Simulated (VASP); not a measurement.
# Bi (Im-3m) in VASP: notebook, part 2 of 2

VASP 6.6.1. Earlier steps stand in the parts before.

### Step 4. Single point, PBEsol

This run uses another cell than the first one, of 30.01 Å³/atom.

INCAR reads:

```
SYSTEM = Bi
  PREC = Accurate
  ENCUT = 500
  EDIFF = 1E-6
  ISMEAR = -1
  SIGMA = 0.1
  LREAL = .False.
  LASPH = .True.
  NELM = 120
  ALGO = Normal
  ISIF = 2
  LWAVE = .False.
  LCHARG = .False.
  GGA = PS
  NBANDS = 14
  GGA_COMPAT = .False.
```

KPOINTS reads:

```
regular mesh
0
Gamma
  14 14 14
  0 0 0
```

POSCAR reads:

```
Bi
1.0
   -1.9576214036      1.9576214036      1.9576214036
    1.9576214036     -1.9576214036      1.9576214036
    1.9576214036      1.9576214036     -1.9576214036
Bi
1
Direct
    0.0000000000      0.0000000000      0.0000000000
```

Potentials or basis: VASP PAW PBE potentials, release 64 (Bi_d).

Launch:

```console
> cat potpaw_PBE.64/Bi_d/POTCAR > POTCAR
> mpirun -np 1 vasp_std > vasp.out
```

OUTCAR:

```text
SYSTEM = Bi
   PREC = Accurate
   ENCUT = 500
   EDIFF = 1E-6
   ISMEAR = -1
   LREAL = .False.
   LASPH = .True.
   NELM = 120
   ISIF = 2
   GGA = PS

 ion  position               nearest neighbor table
   1  0.000  0.000  0.000-

  LATTYP: Found a body centered cubic cell.
 ALAT       =     3.9152428072

  Lattice vectors:

 A1 = (  -1.9576214036,   1.9576214036,   1.9576214036)
 A2 = (   1.9576214036,  -1.9576214036,   1.9576214036)
 A3 = (   1.9576214036,   1.9576214036,  -1.9576214036)

Analysis of symmetry for initial positions (statically):
=====================================================================
 Subroutine PRICEL returns:
 Original cell was already a primitive cell.

 Routine SETGRP: Setting up the symmetry group for a
 body centered cubic supercell.

 Subroutine GETGRP returns: Found 48 space group operations
 (whereof 48 operations were pure point group operations)
 out of a pool of 48 trial point group operations.

The static configuration has the point symmetry O_h .

Analysis of symmetry for dynamics (positions and initial velocities):
=====================================================================
 Subroutine PRICEL returns:
 Original cell was already a primitive cell.

 Routine SETGRP: Setting up the symmetry group for a
 body centered cubic supercell.

 Subroutine GETGRP returns: Found 48 space group operations
 (whereof 48 operations were pure point group operations)
 out of a pool of 48 trial point group operations.

The dynamic configuration has the point symmetry O_h .

 Subroutine INISYM returns: Found 48 space group operations
 (whereof 48 operations are pure point group operations),
 and found     1 'primitive' translations

----------------------------------------------------------------------------------------

                                     Primitive cell

  volume of cell :      30.0086

  direct lattice vectors                    reciprocal lattice vectors
    -1.957621404  1.957621404  1.957621404     0.000000000  0.255412001  0.255412001
     1.957621404 -1.957621404  1.957621404     0.255412001  0.000000000  0.255412001
     1.957621404  1.957621404 -1.957621404     0.255412001  0.255412001  0.000000000

  length of vectors
     3.390699733  3.390699733  3.390699733     0.361207116  0.361207116  0.361207116

  position of ions in fractional coordinates (direct lattice)
     0.000000000  0.000000000  0.000000000

  ion indices of the primitive-cell ions
   primitive index   ion index
                 1           1

----------------------------------------------------------------------------------------

 KPOINTS: regular mesh

Automatic generation of k-mesh.
 Grid dimensions read from file:
 generate k-points for:   14   14   14

 Generating k-lattice:

  Cartesian coordinates                     Fractional coordinates (reciprocal lattice)
     0.000000000  0.018243714  0.018243714     0.071428571  0.000000000  0.000000000
     0.018243714  0.000000000  0.018243714     0.000000000  0.071428571  0.000000000
     0.018243714  0.018243714  0.000000000     0.000000000  0.000000000  0.071428571

  Length of vectors
     0.025800508  0.025800508  0.025800508

  Shift w.r.t. Gamma in fractional coordinates (k-lattice)
     0.000000000  0.000000000  0.000000000

 Subroutine IBZKPT returns following result:
 ===========================================

 Found    104 irreducible k-points:

 Following reciprocal coordinates:
            Coordinates               Weight
  0.000000  0.000000  0.000000      1.000000
  0.071429  0.000000  0.000000     12.000000
  0.142857  0.000000  0.000000     12.000000
  0.214286  0.000000  0.000000     12.000000
  0.285714  0.000000  0.000000     12.000000
  0.357143  0.000000  0.000000     12.000000
[... 16 lines left out ...]
  0.285714  0.285714  0.000000     24.000000
  0.357143  0.285714  0.000000     24.000000
 [... further k-points ...]
   k-points           NKPTS =    104   k-points in BZ     NKDIM =    104   number of bands    NBANDS=     14
   number of dos      NEDOS =    301   number of ions     NIONS =      1
   total plane-waves  NPLWV =  21952
   dimension x,y,z NGX =    28 NGY =   28 NGZ =   28
   dimension x,y,z NGXF=    56 NGYF=   56 NGZF=   56
   ions per type =               1
   NGX,Y,Z   is equivalent  to a cutoff of  13.73, 13.73, 13.73 a.u.
   NGXF,Y,Z  is equivalent  to a cutoff of  27.46, 27.46, 27.46 a.u.
 SYSTEM =  Bi
   PREC   = accura    normal or accurate (medium, high low for compatibility)
   ISTART =      0    job   : 0-new  1-cont  2-samecut
   ICHARG =      2    charge: 1-file 2-atom 10-const
   ISPIN  =      1    spin polarized calculation?
   LNONCOLLINEAR =      F non collinear calculations
   LSORBIT =      F    spin-orbit coupling
   LASPH  =      T    aspherical Exc in radial PAW
   ENCUT  =  500.0 eV  36.75 Ry    6.06 a.u.   6.18  6.18  6.18*2*pi/ulx,y,z
   NELM   =    120;   NELMIN=  2; NELMDL= -5     # of ELM steps
   EDIFF  = 0.1E-05   stopping-criterion for ELM
   LREAL  =      F    real-space projection
   EDIFFG = 0.1E-04   stopping-criterion for IOM
   NSW    =      0    number of steps for IOM
   IBRION =     -1    ionic relax: 0-MD 1-quasi-New 2-CG
   NFREE  =      0    steps in history (QN), initial steepest desc. (CG)
   ISIF   =      2    stress and relaxation
   ISYM   =      2    0-nonsym 1-usesym 2-fastsym
   POTIM  = 0.5000    time-step for ionic-motion
   TEBEG  =    0.0;   TEEND  =   0.0 temperature during run
   PSTRESS=    0.0 pullay stress
   NELECT =      15.0000    total number of electrons
   NUPDOWN=      -1.0000    fix difference up-down
   EMIN   =  10.00;   EMAX   =-10.00  energy-range for DOS
   EFERMI =   0.00;   METHOD = LEGACY
   ISMEAR =    -1;   SIGMA  =   0.10  broadening in eV -4-tet -1-fermi 0-gaus
   EFERMI_NEDOS =   21; number of points for ismear=-14 and -15
   IALGO  =     38    algorithm
   IMIX   =      4    mixing-type and parameters
     AMIX     =   0.40;   BMIX     =  1.00
     AMIX_MAG =   1.60;   BMIX_MAG =  1.00
  volume/ion in A,a.u.               =      30.01       202.51
  Fermi-wavevector in a.u.,A,eV,Ry     =   1.299241  2.455210 22.967021  1.688028
  Thomas-Fermi vector in A             =   2.430518
   LORBIT       =      0    0 simple, 1 ext, 2 COOP (PROOUT), +10 PAW based schemes
   GGA     = PS    functional components
   LHFCALC =     F    Hartree Fock is set to
   AEXX    =    0.0000 exact exchange contribution
   IVDW    =     0    specifies the selected vdW correction
   LEPSILON=     F    determine dielectric tensor
   LRPA    =     F    only Hartree local field effects (RPA)
 non-spin polarized calculation
  energy-cutoff  :      500.00
  volume of cell :       30.01
 maximum number of plane-waves:       773
 NGX is ok and might be reduce to    28

 number of electron      14.9999999 magnetization

 Free energy of the ion-electron system (eV)
  ---------------------------------------------------
  ext. energy  EPLUGINS =         0.00000000
  ---------------------------------------------------
  free energy    TOTEN  =        -4.22729710 eV

  energy without entropy =       -4.20325743  energy(sigma->0) =       -4.21527726

 E-fermi :   8.1593     XC(G=0): -10.6145

 val. band max:        8.1513735424   @ k =   0.5000   0.5000   0.2857
 cond. band min:       8.1614342117   @ k =  -0.3571   0.4286   0.2857
 fundamental gap:      0.0100606693
 Fermi energy:         8.1593427789

 k-point     1 :       0.0000    0.0000    0.0000
  band No.  band energies     occupation
      1     -14.7767      2.00000
      2     -14.7767      2.00000
      3     -14.7767      2.00000
      4     -14.6300      2.00000
      5     -14.6300      2.00000
      6      -5.5854      2.00000
      7      13.5880      0.00000
      8      13.5880      0.00000
      9      13.5880      0.00000
     10      17.7840      0.00000
     11      18.6897      0.00000
     12      18.6897      0.00000
     13      18.6897      0.00000
     14      20.1339      0.00000
[... 375 lines left out ...]
 k-point    24 :       0.3571    0.2857    0.0000
  band No.  band energies     occupation
      1     -14.7862      2.00000
      2     -14.6907      2.00000
      3     -14.6682      2.00000
      4     -14.6239      2.00000
      5     -14.5970      2.00000
      6      -1.8307      2.00000
      7       4.2864      2.00000
      8       5.3915      2.00000
      9      10.6308      0.00000
     10      16.9595      0.00000
     11      18.8074      0.00000
     12      19.4524      0.00000
     13      22.8999      0.00000
     14      24.9976      0.00000

 [... further k-points ...]

------------------------ aborting loop because EDIFF is reached ----------------------------------------

  FORCE on cell =-STRESS in cart. coord.  units (eV):
  Direction    XX          YY          ZZ          XY          YZ          ZX
  --------------------------------------------------------------------------------------
  -------------------------------------------------------------------------------------
  Total       -0.0169212     -0.0169212     -0.0169212      0.0000000      0.0000000      0.0000000
  in kB       -0.9034307     -0.9034307     -0.9034307      0.0000000      0.0000000      0.0000000
  external PRESSURE =      -0.9034307 kB  Pullay stress =       0.0000000 kB

 VOLUME and BASIS-vectors are now :
 -----------------------------------------------------------------------------
  energy-cutoff  :      500.00
  volume of cell :       30.01
      direct lattice vectors                 reciprocal lattice vectors
    -1.957621404  1.957621404  1.957621404     0.000000000  0.255412001  0.255412001
     1.957621404 -1.957621404  1.957621404     0.255412001  0.000000000  0.255412001
     1.957621404  1.957621404 -1.957621404     0.255412001  0.255412001  0.000000000

 POSITION                                       TOTAL-FORCE (eV/Angst)
 -----------------------------------------------------------------------------------
      0.00000      0.00000      0.00000        -0.000000      0.000000      0.000000
 -----------------------------------------------------------------------------------
    total drift:                               -0.000000     -0.000000     -0.000000

  FREE ENERGIE OF THE ION-ELECTRON SYSTEM (eV)
  ---------------------------------------------------
  free  energy   TOTEN  =        -4.2272970965 eV

  energy  without entropy=       -4.2032574282  energy(sigma->0) =       -4.21527726
```

Run time: 17 s. Hardware: 1 thread of Intel Xeon 8481C, shared host; peak memory 0.18 GiB.

Results:

```
Free energy            : -4.2273 eV
Pressure               : -0.1 GPa
Band gap on the k mesh : zero (an odd number of electrons rules out a gap without spin polarisation)
```

Caveat: the PAW data sets were made with another functional, which shifts forces and pressure a little; spin-orbit coupling is left out, which moves the levels of the heavy elements.

### Step 5. Relaxation of cell and atoms, PBEsol, target pressure 10 GPa, at which the enthalpy is minimised

This run uses another cell than the first one, of 31.12 Å³/atom.

INCAR reads:

```
SYSTEM = Bi
PREC     = Accurate       ! precision mode
ENCUT    = 500            ! plane-wave cutoff, eV
EDIFF    = 1E-7           ! SCF threshold, eV
ISMEAR   = -1             ! smearing method
SIGMA    = 0.1            ! smearing width, eV
LREAL    = .FALSE.        ! projectors in reciprocal space
LASPH    = .TRUE.         ! aspherical terms in the spheres
NELM     = 120            ! most SCF steps
ALGO     = Normal         ! electronic algorithm
ISIF     = 3              ! what is computed and relaxed
LWAVE    = .FALSE.        ! write WAVECAR
LCHARG   = .FALSE.        ! write CHGCAR
GGA      = PS             ! functional
IBRION   = 2              ! ionic algorithm
NSW      = 80             ! ionic steps
EDIFFG   = -0.05          ! ionic threshold
PSTRESS  = 100.0        
GGA_COMPAT= .FALSE.      
NELMIN   = 4
```

KPOINTS reads:

```
regular mesh
0
G
  14 14 14
  0 0 0
```

POSCAR reads:

```
Bi
1.0
   -1.9814305300      1.9814305300      1.9814305300
    1.9814305300     -1.9814305300      1.9814305300
    1.9814305300      1.9814305300     -1.9814305300
Bi
1
Direct
    0.0000000000      0.0000000000      0.0000000000
```

Launch:

```console
> cat potpaw_PBE.64/Bi_d/POTCAR > POTCAR
> mpirun -np 1 vasp_std > vasp.out
```

Wall time 1.7 min (1 thread of Intel Xeon 8481C, shared host); peak memory 0.19 GiB.

Results (log left out):

| Item | Value |
| --- | --- |
| Free energy | -4.1333 eV |
| Relaxed volume | 26.49 Å³/atom |
| Relaxed cell | a = 3.253 Å, b = 3.253 Å, c = 3.253 Å, α = 109.47°, β = 109.47°, γ = 109.47° |
| Space group after relaxing (to 0.1 Å) | Im-3m (No. 229) |
| Energy change on relaxing (the run minimises the enthalpy) | +86.8 meV/atom |
| Ionic steps | 4 |
| Pressure after relaxing | 9.8 GPa |
| Band gap on the k mesh | zero (an odd number of electrons rules out a gap without spin polarisation) |

The path:
```tsv
step	energy change (eV)	largest force (eV/Å)	pressure (GPa)	volume (Å³)
1	0.0000	0.0000	-2.07	31.12
2	0.7740	0.0000	41.37	21.71
3	0.0776	0.0000	9.23	26.64
4	0.0868	0.0000	9.82	26.49
```

Final structure:
```xyz
1
Lattice="-1.8779 1.8779 1.8779 1.8779 -1.8779 1.8779 1.8779 1.8779 -1.8779" Properties=species:S:1:pos:R:3 pbc="T T T"
Bi    0.0000    0.0000    0.0000
```

Levels at points of the mesh, in eV from the Fermi level:
```tsv
k point	band 5	band 6	band 7	band 8	band 9	band 10	band 11
(0.00, 0.00, 0.00)	-22.89	-14.76	6.41	6.41	6.41	10.49	10.49
(0.50, 0.00, 0.00)	-22.75	-10.70	-6.08	1.92	3.89	6.63	8.05
(0.50, 0.50, 0.50)	-22.78	-7.78	-2.18	-2.18	-2.18	3.40	3.40
```

Caveat: the cell is relaxed towards a set pressure, so the run minimises the enthalpy, not the energy; the PAW data sets were made with another functional, which shifts forces and pressure a little; spin-orbit coupling is left out, which moves the levels of the heavy elements.

### Step 6. Summary

| task | cell | gap on the mesh (eV) | pressure (GPa) |
| --- | --- | --- | --- |
| single point | a = 3.251 Å, angles 109.5°, 1 atom | none | 10.0 |
| relaxation of cell and atoms | relaxed to 20 GPa from a = 3.432 Å, angles 109.5°, 1 atom | none | 20.0 |
| single point | a = 3.391 Å, angles 109.5°, 1 atom | none | -0.1 |
| relaxation of cell and atoms | relaxed to 10 GPa from a = 3.432 Å, angles 109.5°, 1 atom | none | 9.8 |

Alike in all rows: level PBEsol; potentials or basis VASP PAW PBE potentials, release 64 (Bi_d); no spin polarisation; k mesh 14 × 14 × 14; cutoff (eV) 500; smearing fermi-dirac 0.1 eV.

Caveats: the PAW data sets were made with another functional, which shifts forces and pressure a little; spin-orbit coupling is left out, which moves the levels of the heavy elements; the cell is relaxed towards a set pressure, so the run minimises the enthalpy, not the energy (at least some runs); the cell stands under pressure (at least some runs); the volume moved by over 15 % at a fixed basis, so the end points are rough (at least some runs).

Absolute energies hang on the potentials; compare differences alone.

The gap in the log of VASP goes by the Fermi energy; the results here count the filled bands.